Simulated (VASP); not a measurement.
Here is a VASP 6.6.1 calculation.

INCAR

```
PREC = Accurate ; ENCUT = 520
EDIFF = 1E-6 ; ISMEAR = -1
SIGMA = 0.05 ; LREAL = False
LASPH = True ; NELM = 120
ALGO = Normal ; ISIF = 2
LWAVE = False ; LCHARG = False
GGA = PE ; IVDW = 12
NBANDS = 86 ; NELECT = 146.0
GGA_COMPAT = False
```

File KPOINTS:

```
regular mesh
0
Gamma
  2 2 1
```

The input POSCAR:

```
Sc6Cu5Si6
1.0
    6.5107460000      0.0000000000      0.0000000000
   -3.2553730000      5.6384710000      0.0000000000
    0.0000000000      0.0000000000      8.0429860000
Sc Si Cu
6 6 5
Direct
    0.4609382282      0.4413785227      0.2396000689
    0.5146220576      0.0017735304      0.2401471294
   -0.0416285703      0.4876144614      0.2426213349
    0.4536593879      0.4356677546      0.7595686478
    0.5860699008      0.0041323259      0.7607249347
    0.0287725447      0.5939198765      0.7383700531
    0.6708189025      0.3483568506     -0.0184135593
    0.3446659140      0.6679825080      0.0051970748
   -0.0049541214     -0.0260354270      0.2535376787
    0.6590083132      0.3134005655      0.4999511376
    0.3049266978      0.6323700166      0.4892710245
    0.0240665709     -0.0083887990      0.7687194781
    0.0141766632      0.2477444683      0.0393013242
    0.7729450030      0.8041009699      0.0000000000
   -0.0067237148      0.2492874398      0.4837755530
    0.2287363949      0.0073246808      0.5041908565
    0.7479474201      0.7486072022      0.4869211509
```

Potentials or basis: VASP PAW PBE potentials, release 64 (Sc_sv, Si, Cu).

Command:

```bash
$ cat potpaw_PBE.64/Sc_sv/POTCAR potpaw_PBE.64/Si/POTCAR potpaw_PBE.64/Cu/POTCAR > POTCAR
$ mpirun -np 1 vasp_std > vasp.out
```

**Question.** Predict the dispersion energy per atom.

**Answer.** -0.433 eV.

**Question.** What does it give for the largest force?

**Answer.** 2.706 eV/Å.

Forces on the atoms (eV/Å):
```
Sc  -0.881  0.098  0.404
Sc   0.662 -0.750 -0.116
Sc   0.094  2.678  0.376
Sc  -0.940  0.372 -1.019
Sc  -0.529 -0.182 -0.459
Sc  -0.117 -1.520  0.525
Si   0.946 -0.255  1.143
Si  -0.287 -0.357 -0.493
Si  -0.122  0.527  0.047
Si  -0.490  0.336  0.194
Si   1.025  1.377  0.202
Si  -0.792  0.850 -0.665
Cu   0.438 -0.481 -1.729
Cu   0.282 -1.088  0.134
Cu   0.334 -1.392  0.868
Cu   0.408 -0.266  0.117
Cu  -0.033  0.055  0.472
```

Caveat: the k points lie up to 0.78 Å⁻¹ apart; the cell carries a net charge on a neutralising background, which shifts energy and pressure.

Cost: the PBE+D3(BJ) single point behind this (17 atoms in its input) took 6.8 min of wall time on one MPI rank of Intel Xeon 8259CL. The host was shared, so the time is rough.
